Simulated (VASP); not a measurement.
A run of VASP 6.6.1:

The input POSCAR:

```
Ti
1.0
   14.0000000000      0.0000000000      0.0000000000
    0.0000000000     14.4000000000      0.0000000000
    0.0000000000      0.0000000000     14.8000000000
Ti
1
Direct
    0.5000000000      0.5000000000      0.5000000000
```

INCAR.step1

```
SYSTEM = Ti
PREC     = Accurate       ! precision mode
ENCUT    = 520            ! plane-wave cutoff, eV
EDIFF    = 1E-5           ! SCF threshold, eV
ISMEAR   = -1             ! smearing method
SIGMA    = 0.01           ! smearing width, eV
LREAL    = .False.        ! projectors in reciprocal space
LASPH    = .True.         ! aspherical terms in the spheres
NELM     = 150            ! most SCF steps
ALGO     = Normal         ! electronic algorithm
ISIF     = 2              ! what is computed and relaxed
LWAVE    = .True.         ! write WAVECAR
LCHARG   = .False.        ! write CHGCAR
ISPIN    = 2              ! spin polarisation
MAGMOM   = 4              ! initial moments
LORBIT   = 11             ! projections on sites
LMAXMIX  = 4              ! l up to which the mixer works
GGA      = PE             ! functional
ISYM     = 0            
NBANDS   = 16             ! bands
```

INCAR.step2

```
SYSTEM = Ti
PREC     = Accurate       ! precision mode
ENCUT    = 520            ! plane-wave cutoff, eV
EDIFF    = 1E-7           ! SCF threshold, eV
ISMEAR   = -1             ! smearing method
SIGMA    = 0.01           ! smearing width, eV
LREAL    = .False.        ! projectors in reciprocal space
LASPH    = .True.         ! aspherical terms in the spheres
NELM     = 150            ! most SCF steps
ALGO     = Normal         ! electronic algorithm
ISIF     = 2              ! what is computed and relaxed
LWAVE    = .False.        ! write WAVECAR
LCHARG   = .False.        ! write CHGCAR
ISPIN    = 2              ! spin polarisation
MAGMOM   = 4              ! initial moments
LORBIT   = 11             ! projections on sites
LMAXMIX  = 4              ! l up to which the mixer works
GGA      = PE             ! functional
LHFCALC  = .True.         ! exact exchange
AEXX     = 0.25           ! exact-exchange fraction
PRECFOCK = Normal       
ISTART   = 1            
ISYM     = 0            
NBANDS   = 16             ! bands
```

File KPOINTS:

```
Automatic mesh
0
Gamma
  1 1 1
  0 0 0
```

Potentials or basis: VASP PAW PBE potentials, release 64 (Ti_sv).

Launch:

```sh
$ cat potpaw_PBE.64/Ti_sv/POTCAR > POTCAR
$ cp INCAR.step1 INCAR
$ mpirun -np 1 vasp_gam > vasp.out
$ cp INCAR.step2 INCAR
$ mpirun -np 1 vasp_gam > vasp.out
```

Hardware: 1 thread of Intel(R) Xeon(R) 6975P-C (Granite Rapids) (shared host).

Q: Estimate the wall time of this run.

A: Wall time 59 min on 1 thread of Intel(R) Xeon(R) 6975P-C (Granite Rapids), with other jobs on the host, peak memory 2.9 GiB. Counts: k points 1.
